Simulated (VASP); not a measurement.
Sn2Ge:

```
CELL_PARAMETERS angstrom
3.93363 0.00000 0.00000
-1.96682 3.40663 0.00000
0.00000 0.00000 6.07591
ATOMIC_POSITIONS crystal
Sn 0.66667 0.33333 0.79266
Sn 0.66667 0.33333 0.20734
Ge 0.00000 0.00000 0.00000
```

The cell was generated, and may not be a known phase.

| Item | Value |
| --- | --- |
| Program | VASP 6.6.1 |
| Task | relaxation of cell and atoms |
| Functional | PBE |
| Potentials or basis | VASP PAW PBE potentials, release 64 (Sn_d, Ge_d) |
| Cutoff | 500 eV |
| k mesh | 6 × 6 × 3 |
| Occupations | gaussian, width 0.2 eV |
| Spin | no spin polarisation |

At the start: pressure 22.2 GPa; volume 27.14 Å³/atom.

Problem. Where does the relaxation end?

Solution. Over 14 steps the energy falls by 722.9 meV/atom and the volume is 31.11 Å³/atom (+14.6 %); space group P-6m2 (No. 187, to 0.1 Å) before and after.

The path:
```
step  energy change (eV)  largest force (eV/Å)  pressure (GPa)  volume (Å³)
   1              0.0000                6.9496           22.19        81.42
   2             -0.5875                1.1375           -7.04       133.31
   3             -2.1149                0.1859           -1.95       102.39
   4             -2.1334                0.0240           -1.25       100.88
   5             -2.1408                0.1880           -0.34        99.12
   6             -2.1406                0.1398           -0.52        99.49
   7             -2.1459                0.1566           -0.36        98.50
   8             -2.1564                0.2032            0.20        95.58
   9             -2.1460                0.2195            1.68        89.91
  10             -2.1581                0.2274            0.57        94.07
  11             -2.1612                0.1712            0.40        93.93
  12             -2.1653                0.0092            0.00        93.52
  13             -2.1666                0.0096            0.00        93.47
  14             -2.1687                0.0142           -0.01        93.33
```

Final structure:
```
Sn Ge
1.0
     4.05271    0.00000    0.00000
    -2.02635    3.50975    0.00000
     0.00000    0.00000    6.56141
Sn Ge
2 1
Direct
  0.66667 0.33333 0.75030
  0.66667 0.33333 0.24970
  0.00000 0.00000 0.00000
```

Timing: the PBE cell relaxation behind this (3 atoms in its input) needed 5.6 min of wall time on one MPI rank of Intel Xeon 8481C. Command: `mpirun -np 1 vasp_std > vasp.out`. The host was shared, so the time is rough.
